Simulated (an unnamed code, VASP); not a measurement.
**TePb: VASP beside the unnamed code**

File POSCAR:

```
TePb
1.0
    0.0000000000      3.2678368377      3.2841760219
    3.2678368377      0.0000000000      3.2841760219
    3.2678368377      3.2678368377      0.0000000000
Pb Te
1 1
Direct
    0.0000000000      0.0000000000      0.0000000000
    0.5000000000      0.5000000000      0.5000000000
```

Contents of INCAR.step1:

```
SYSTEM = TePb
ALGO     = Normal         ! electronic algorithm
EDIFF    = 1E-4           ! SCF threshold, eV
ENCUT    = 520            ! plane-wave cutoff, eV
GGA      = PE             ! functional
ISMEAR   = 0              ! smearing method
LASPH    = .True.         ! aspherical terms in the spheres
LCHARG   = .False.        ! write CHGCAR
LREAL    = .False.        ! projectors in reciprocal space
LWAVE    = .True.         ! write WAVECAR
NBANDS   = 17             ! bands
NELM     = 60             ! most SCF steps
PREC     = Accurate       ! precision mode
SIGMA    = 0.01           ! smearing width, eV
```

The input INCAR.step2:

```
SYSTEM = TePb
ALGO     = Normal         ! electronic algorithm
EDIFF    = 1E-7           ! SCF threshold, eV
ENCUT    = 520            ! plane-wave cutoff, eV
ISIF     = 2              ! what is computed and relaxed
ISMEAR   = 0              ! smearing method
ISTART   = 1            
LASPH    = .True.         ! aspherical terms in the spheres
LCHARG   = .False.        ! write CHGCAR
LMIXTAU  = .True.       
LREAL    = .False.        ! projectors in reciprocal space
LWAVE    = .False.        ! write WAVECAR
METAGGA  = R2SCAN         ! meta-GGA
NBANDS   = 17             ! bands
NELM     = 60             ! most SCF steps
PREC     = Accurate       ! precision mode
SIGMA    = 0.01           ! smearing width, eV
```

KPOINTS

```
k-points
0
Gamma
  8 8 8
  0 0 0
```

Input for the unnamed code:

```yaml
crystal:
  lattice:
    - [0.0, 3.2678368377, 3.2841760219]
    - [3.2678368377, 0.0, 3.2841760219]
    - [3.2678368377, 3.2678368377, 0.0]
  atoms:
    - { symbol: Pb, position: [0.0, 0.0, 0.0] }
    - { symbol: Te, position: [0.5, 0.5, 0.5] }
kpoints:
  mp_grid: { grid: [8, 8, 8] }
  band_path:
    path:
      - [0.0, 0.0, 0.0]
      - [0.5, 0.0, 0.5]
      - [0.625, 0.25, 0.625]
      - [0.375, 0.375, 0.75]
      - [0.5, 0.5, 0.5]
      - [0.5, 0.25, 0.75]
      - [0.0, 0.0, 0.5]
    npoints: 1
hamiltonian:
  xc: r2scan
scf:
  occupations: { method: fixed }
  n_extra_bands: 4
output:
  forces: true
  stress: true
  eigenvalues: true
```

Change from the starting cell: uniaxial_z strain +0.5%.

Alike in both runs: task single point; functional r2SCAN; k mesh 8 × 8 × 8; no spin polarisation.

|  | VASP | unnamed code |
| --- | --- | --- |
| version | VASP 6.6.1 | unnamed code |
| potentials or method | VASP PAW PBE potentials, release 64 (Pb_d, Te) | plane waves, PAW |
| plane-wave cutoff (eV) | 520 | 500 |
| occupations | gaussian, width 0.01 eV | fixed |
| valence electrons in the cell | 20 | 30 |

|  | VASP | unnamed code | unnamed code less VASP |
| --- | --- | --- | --- |
| gap on the k mesh at the Fermi level (eV) | 1.10 | 1.10 | -0.004 |
| pressure (GPa) | -0.2 | -0.2 | +0.01 |
| traceless stress, the component that is largest in VASP (GPa) | -0.35 | -0.35 | +0.001 |

VASP's potentials were made for PBE, not for r2SCAN. VASP's potentials hold 20 valence electrons a cell and the unnamed code's 30, so a difference there can come from the potentials and not from the codes.

Neither program's run includes spin-orbit coupling.

Time and hardware:

|  | VASP | unnamed code |
| --- | --- | --- |
| wall time | not given | 7 s |
| run on | 1 core | 2 threads |
| processor | Intel Xeon 8259CL | not recorded |
| launch command | `mpirun -np 1 vasp_std > vasp.out` | `dft run input.yaml --threads 2 --pin off --max-ram 2211MiB --backend cpu --events-out ev --progress --plain --runs-dir out` |

Each time is that of a single run on a host shared with other jobs, which can slow it. A time includes anything else that the run computed. The unnamed code was a development build.
